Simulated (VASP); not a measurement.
# AlCrBN2 (P-6m2) in VASP: single point with PBE

Aim: the single point of AlCrBN2 with PBE.

All numbers are computed with VASP 6.6.1; they aren't measurements. Logs are shortened: lines on timing, memory, paths and dates and some standing lists are left out, and cuts for length are marked.

## (1) The cell of the first run

Symmetry: P-6m2, No. 187, hexagonal system. The conventional cell has a = 4.744 Å, b = 4.744 Å, c = 4.692 Å, α = 90.00°, β = 90.00°, γ = 120.00°. Al (site symmetry -6m2) has 2 B at 2.35 Å and 3 Cr at 2.74 Å within 3.1 Å. Cr (site symmetry -6m2) has 2 N at 1.75 Å within 2.3 Å. B (site symmetry -6m2) has 2 Al at 2.35 Å and 6 N at 2.80 Å within 3.1 Å. N (site symmetry 3m) has 1 N at 1.19 Å within 1.6 Å.

The cell was generated, and may not be a known phase.

## (2) Single point, PBE, collinear spin, ferromagnetic start

File INCAR:

```
PREC = Accurate
ENCUT = 520
EDIFF = 1E-6
ISMEAR = 0
SIGMA = 0.1
LREAL = False
LASPH = True
NELM = 150
ALGO = Normal
ISIF = 2
LWAVE = False
LCHARG = False
ISPIN = 2
MAGMOM = 0 1.34 0 0 0
LORBIT = 11
LMAXMIX = 4
GGA = PE
NBANDS = 26
```

File KPOINTS:

```
regular mesh
0
Gamma
  12 12 8
```

File POSCAR:

```
AlCrBN2
1.0
    4.7435000260      0.0000000000      0.0000000000
   -2.3717500130      4.1079915254      0.0000000000
    0.0000000000      0.0000000000      4.6916775191
Al Cr B N
1 1 1 2
Direct
    0.6666666667      0.3333333333      0.5000000000
    0.3333333333      0.6666666667      0.5000000000
    0.6666666667      0.3333333333      0.0000000000
    0.3333333333      0.6666666667      0.1268208433
    0.3333333333      0.6666666667      0.8731791567
```

Potentials or basis: VASP PAW PBE potentials, release 64 (Al, Cr_pv, B, N).

The run is started by

```console
cat potpaw_PBE.64/Al/POTCAR potpaw_PBE.64/Cr_pv/POTCAR potpaw_PBE.64/B/POTCAR potpaw_PBE.64/N/POTCAR > POTCAR
mpirun -np 1 vasp_std > vasp.out
```

OUTCAR:

```text
PREC = Accurate
   ENCUT = 520
   EDIFF = 1E-6
   ISMEAR = 0
   LREAL = False
   LASPH = True
   NELM = 150
   ISIF = 2
   ISPIN = 2
   LORBIT = 11
   GGA = PE

 ion  position               nearest neighbor table
   1  0.667  0.333  0.500-   3 2.35   3 2.35   2 2.74   2 2.74   2 2.74
   2  0.333  0.667  0.500-   4 1.75   5 1.75   1 2.74   1 2.74   1 2.74
   3  0.667  0.333  0.000-   1 2.35   1 2.35
   4  0.333  0.667  0.127-   5 1.19   2 1.75
   5  0.333  0.667  0.873-   4 1.19   2 1.75

  LATTYP: Found a hexagonal cell.
 ALAT       =     4.7435000260
 C/A-ratio  =     0.9890750487

  Lattice vectors:

 A1 = (   4.7435000260,   0.0000000000,   0.0000000000)
 A2 = (  -2.3717500130,   4.1079915254,   0.0000000000)
 A3 = (   0.0000000000,   0.0000000000,   4.6916775191)

Analysis of symmetry for initial positions (statically):
=====================================================================
 Subroutine PRICEL returns:
 Original cell was already a primitive cell.

 Routine SETGRP: Setting up the symmetry group for a
 hexagonal supercell.

 Subroutine GETGRP returns: Found 12 space group operations
 (whereof 12 operations were pure point group operations)
 out of a pool of 24 trial point group operations.

The static configuration has the point symmetry D_3h.

Analysis of symmetry for dynamics (positions and initial velocities):
=====================================================================
 Subroutine PRICEL returns:
 Original cell was already a primitive cell.

 Routine SETGRP: Setting up the symmetry group for a
 hexagonal supercell.

 Subroutine GETGRP returns: Found 12 space group operations
 (whereof 12 operations were pure point group operations)
 out of a pool of 24 trial point group operations.

The dynamic configuration has the point symmetry D_3h.

Analysis of structural, dynamic, and magnetic symmetry:
=====================================================================
 Subroutine PRICEL returns:
 Original cell was already a primitive cell.

 Routine SETGRP: Setting up the symmetry group for a
 hexagonal supercell.

 Subroutine GETGRP returns: Found 12 space group operations
 (whereof 12 operations were pure point group operations)
 out of a pool of 24 trial point group operations.

The overall configuration has the point symmetry D_3h.

 Subroutine INISYM returns: Found 12 space group operations
 (whereof 12 operations are pure point group operations),
 and found     1 'primitive' translations

----------------------------------------------------------------------------------------

                                     Primitive cell

  volume of cell :      91.4232

  direct lattice vectors                    reciprocal lattice vectors
     4.743500026  0.000000000  0.000000000     0.210814798  0.121713980  0.000000000
    -2.371750013  4.107991525  0.000000000     0.000000000  0.243427961  0.000000000
     0.000000000  0.000000000  4.691677519     0.000000000  0.000000000  0.213143379

  length of vectors
     4.743500026  4.743500026  4.691677519     0.243427961  0.243427961  0.213143379

  position of ions in fractional coordinates (direct lattice)
     0.666666667  0.333333333  0.500000000
     0.333333333  0.666666667  0.500000000
     0.666666667  0.333333333  0.000000000
     0.333333333  0.666666667  0.126820843
     0.333333333  0.666666667  0.873179157

  ion indices of the primitive-cell ions
   primitive index   ion index
                 1           1
                 2           2
                 3           3
                 4           4
                 5           5

----------------------------------------------------------------------------------------

 KPOINTS: regular mesh

Automatic generation of k-mesh.
 Grid dimensions read from file:
 generate k-points for:   12   12    8

 Generating k-lattice:

  Cartesian coordinates                     Fractional coordinates (reciprocal lattice)
     0.017567900  0.010142832  0.000000000     0.083333333  0.000000000  0.000000000
     0.000000000  0.020285663  0.000000000     0.000000000  0.083333333  0.000000000
     0.000000000  0.000000000  0.026642922     0.000000000  0.000000000  0.125000000

  Length of vectors
     0.020285663  0.020285663  0.026642922

  Shift w.r.t. Gamma in fractional coordinates (k-lattice)
     0.000000000  0.000000000  0.000000000

 Subroutine IBZKPT returns following result:
 ===========================================

 Found     95 irreducible k-points:

 Following reciprocal coordinates:
            Coordinates               Weight
  0.000000  0.000000  0.000000      1.000000
  0.083333  0.000000  0.000000      6.000000
  0.166667  0.000000  0.000000      6.000000
  0.250000  0.000000  0.000000      6.000000
  0.333333  0.000000  0.000000      6.000000
  0.416667  0.000000  0.000000      6.000000
[... 16 lines left out ...]
  0.250000  0.000000  0.125000     12.000000
  0.333333  0.000000  0.125000     12.000000
 [... further k-points ...]
   k-points           NKPTS =     95   k-points in BZ     NKDIM =     95   number of bands    NBANDS=     26
   number of dos      NEDOS =    301   number of ions     NIONS =      5
   total plane-waves  NPLWV =  46656
   dimension x,y,z NGX =    36 NGY =   36 NGZ =   36
   dimension x,y,z NGXF=    72 NGYF=   72 NGZF=   72
   ions per type =               1   1   1   2
   NGX,Y,Z   is equivalent  to a cutoff of  12.62, 12.62, 12.76 a.u.
   NGXF,Y,Z  is equivalent  to a cutoff of  25.23, 25.23, 25.51 a.u.
 SYSTEM =  unknown system
   PREC   = accura    normal or accurate (medium, high low for compatibility)
   ISTART =      0    job   : 0-new  1-cont  2-samecut
   ICHARG =      2    charge: 1-file 2-atom 10-const
   ISPIN  =      2    spin polarized calculation?
   LNONCOLLINEAR =      F non collinear calculations
   LSORBIT =      F    spin-orbit coupling
   LASPH  =      T    aspherical Exc in radial PAW
   ENCUT  =  520.0 eV  38.22 Ry    6.18 a.u.   8.82  8.82  8.72*2*pi/ulx,y,z
   NELM   =    150;   NELMIN=  2; NELMDL= -5     # of ELM steps
   EDIFF  = 0.1E-05   stopping-criterion for ELM
   LREAL  =      F    real-space projection
   EDIFFG = 0.1E-04   stopping-criterion for IOM
   NSW    =      0    number of steps for IOM
   IBRION =     -1    ionic relax: 0-MD 1-quasi-New 2-CG
   NFREE  =      0    steps in history (QN), initial steepest desc. (CG)
   ISIF   =      2    stress and relaxation
   ISYM   =      2    0-nonsym 1-usesym 2-fastsym
   POTIM  = 0.5000    time-step for ionic-motion
   TEBEG  =    0.0;   TEEND  =   0.0 temperature during run
   PSTRESS=    0.0 pullay stress
   NELECT =      28.0000    total number of electrons
   NUPDOWN=      -1.0000    fix difference up-down
   EMIN   =  10.00;   EMAX   =-10.00  energy-range for DOS
   EFERMI =   0.00;   METHOD = LEGACY
   ISMEAR =     0;   SIGMA  =   0.10  broadening in eV -4-tet -1-fermi 0-gaus
   EFERMI_NEDOS =   21; number of points for ismear=-14 and -15
   IALGO  =     38    algorithm
   IMIX   =      4    mixing-type and parameters
     AMIX     =   0.40;   BMIX     =  1.00
     AMIX_MAG =   1.60;   BMIX_MAG =  1.00
  volume/ion in A,a.u.               =      18.28       123.39
  Fermi-wavevector in a.u.,A,eV,Ry     =   1.103508  2.085327 16.568208  1.217729
  Thomas-Fermi vector in A             =   2.239967
   LORBIT       =     11    0 simple, 1 ext, 2 COOP (PROOUT), +10 PAW based schemes
   GGA     = PE    functional components
   LHFCALC =     F    Hartree Fock is set to
   AEXX    =    0.0000 exact exchange contribution
   IVDW    =     0    specifies the selected vdW correction
   LEPSILON=     F    determine dielectric tensor
   LRPA    =     F    only Hartree local field effects (RPA)
 spin polarized calculation
 Gauss-broadening in eV      SIGMA  =   0.10
  energy-cutoff  :      520.00
  volume of cell :       91.42
 maximum number of plane-waves:      2489
 NGX is ok and might be reduce to    36

 number of electron      28.0000004 magnetization       1.6370816

 Free energy of the ion-electron system (eV)
  ---------------------------------------------------
  ext. energy  EPLUGINS =         0.00000000
  ---------------------------------------------------
  free energy    TOTEN  =       -30.86503410 eV

  energy without entropy =      -30.85407928  energy(sigma->0) =      -30.85955669

 E-fermi :   2.5300     XC(G=0):  -8.5849

 val. band max:        2.5300265491   @ k =   0.4167   0.1667   0.1250
 cond. band min:       2.5343407865   @ k =   0.3333   0.0833   0.1250
 fundamental gap:      0.0043142374
 Fermi energy:         2.5300323518

 spin component 1

 k-point     1 :       0.0000    0.0000    0.0000
  band No.  band energies     occupation
      1     -41.2182      1.00000
      2     -41.1716      1.00000
      3     -41.1716      1.00000
      4     -19.5392      1.00000
      5      -7.5464      1.00000
      6      -6.5442      1.00000
[... 685 lines left out ...]
     25      10.5299      0.00000
     26      11.2948      0.00000

 [... further k-points ...]

 spin component 2

 k-point     1 :       0.0000    0.0000    0.0000
  band No.  band energies     occupation
      1     -39.9443      1.00000
      2     -38.9329      1.00000
      3     -38.9329      1.00000
      4     -19.6130      1.00000
      5      -7.6355      1.00000
      6      -6.4420      1.00000
[... 685 lines left out ...]
     25      11.4775      0.00000
     26      11.6342      0.00000

 [... further k-points ...]

------------------------ aborting loop because EDIFF is reached ----------------------------------------

  FORCE on cell =-STRESS in cart. coord.  units (eV):
  Direction    XX          YY          ZZ          XY          YZ          ZX
  --------------------------------------------------------------------------------------
  -------------------------------------------------------------------------------------
  Total       -0.0629370     -0.0629370      0.4226450      0.0000000      0.0000000      0.0000000
  in kB       -1.1029614     -1.1029614      7.4067851      0.0000000      0.0000000      0.0000000
  external PRESSURE =       1.7336208 kB  Pullay stress =       0.0000000 kB

 VOLUME and BASIS-vectors are now :
 -----------------------------------------------------------------------------
  energy-cutoff  :      520.00
  volume of cell :       91.42
      direct lattice vectors                 reciprocal lattice vectors
     4.743500026  0.000000000  0.000000000     0.210814798  0.121713980  0.000000000
    -2.371750013  4.107991525  0.000000000     0.000000000  0.243427961  0.000000000
     0.000000000  0.000000000  4.691677519     0.000000000  0.000000000  0.213143379

 POSITION                                       TOTAL-FORCE (eV/Angst)
 -----------------------------------------------------------------------------------
      2.37175      1.36933      2.34584         0.000000     -0.000000      0.000000
     -0.00000      2.73866      2.34584        -0.000000     -0.000000      0.000000
      2.37175      1.36933      0.00000         0.000000     -0.000000      0.000000
     -0.00000      2.73866      0.59500        -0.000000      0.000000      0.373260
     -0.00000      2.73866      4.09668        -0.000000      0.000000     -0.373260
 -----------------------------------------------------------------------------------
    total drift:                                0.000000     -0.000000     -0.000000

  FREE ENERGIE OF THE ION-ELECTRON SYSTEM (eV)
  ---------------------------------------------------
  free  energy   TOTEN  =       -30.8650340994 eV

  energy  without entropy=      -30.8540792802  energy(sigma->0) =      -30.85955669

 total charge

# of ion       s       p       d       tot
------------------------------------------
    1        0.438   0.331   0.000   0.769
    2        0.369   6.363   4.334  11.066
    3        0.882   0.536   0.000   1.418
    4        1.304   2.574   0.000   3.878
    5        1.304   2.574   0.000   3.878
--------------------------------------------------
tot          4.298  12.376   4.334  21.008

 magnetization (x)

# of ion       s       p       d       tot
------------------------------------------
    1       -0.025  -0.023   0.000  -0.048
    2        0.025   0.003   1.878   1.906
    3       -0.010  -0.033   0.000  -0.043
    4       -0.006  -0.054   0.000  -0.060
    5       -0.006  -0.054   0.000  -0.060
--------------------------------------------------
tot         -0.022  -0.161   1.878   1.695
```

It took 8.1 min on 1 thread of Intel Xeon 8481C, shared host; peak memory 0.49 GiB.

Results:

```yaml
Free_energy: -30.8650 eV
Pressure: 0.2 GPa
Largest_force: 0.373 eV/Å
Net_moment: 1.64 μB per cell
Site_moments: Al -0.05; Cr +1.91; B -0.04; N -0.06 μB
Valence_electrons_inside_the_program's_atomic_spheres: Al 0.77; Cr 11.07; B 1.42; N 3.88
```

Forces on the atoms (eV/Å):
```
Al   0.000  0.000  0.000
Cr   0.000  0.000  0.000
B    0.000  0.000  0.000
N    0.000  0.000  0.373
N    0.000  0.000 -0.373
```

Caveat: the standard files for N, O and F lose accuracy on very short bonds; a cell with one magnetic atom can't hold antiferromagnetic order, which such compounds often take.
